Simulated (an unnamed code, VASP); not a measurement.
**CsBa: VASP beside the unnamed code**

```
CELL_PARAMETERS angstrom
5.15596 0.00000 0.00000
0.00000 5.15596 0.00000
0.00000 0.00000 6.51501
ATOMIC_POSITIONS crystal
Cs 0.00000 0.50000 0.23510
Cs 0.50000 0.00000 0.76490
Ba 0.00000 0.00000 0.00000
Ba 0.50000 0.50000 0.00000
```

Alike in both runs: task relaxation of cell and atoms; functional PBE; k mesh 4 × 4 × 4; occupations gaussian, width 0.1 eV; no spin polarisation.

|  | VASP | unnamed code |
| --- | --- | --- |
| version | VASP 6.6.1 | unnamed code |
| potentials or method | VASP PAW PBE potentials, release 64 (Cs_sv, Ba_sv), cutoff 600 eV | scalar-relativistic, plane waves, PAW |
| valence electrons in the cell | 38 | 38 |

```tsv
	VASP	unnamed code	unnamed code less VASP
gap on the k mesh at the Fermi level, each at its own relaxed structure (eV)	none	none	-
relaxed volume (Å³/atom)	83.13	77.62	-5.508
relaxed cell length with the largest relative difference (Å)	6.546	6.327	-0.2188
```

A gap of «none» marks a metal or a gap that the smearing closes. One of these differences is far larger than is usual between the two programs; its cause wasn't traced.

Neither program's run includes spin-orbit coupling. Noted on VASP's run: the volume moved by over 15 %.

Run times:

- unnamed code: 82 s of wall time on 1 thread of an Arm Neoverse V1, started by `dft run input.yaml --threads 1 --pin off --max-ram 2560MiB --backend cpu --events-out ev --progress --plain --runs-dir out`.

Each time is that of a single run on a shared host, so it is rough. The unnamed code's time covers its whole relaxation, of 12 steps. The unnamed code was a development build. These times show the scale of the cost.
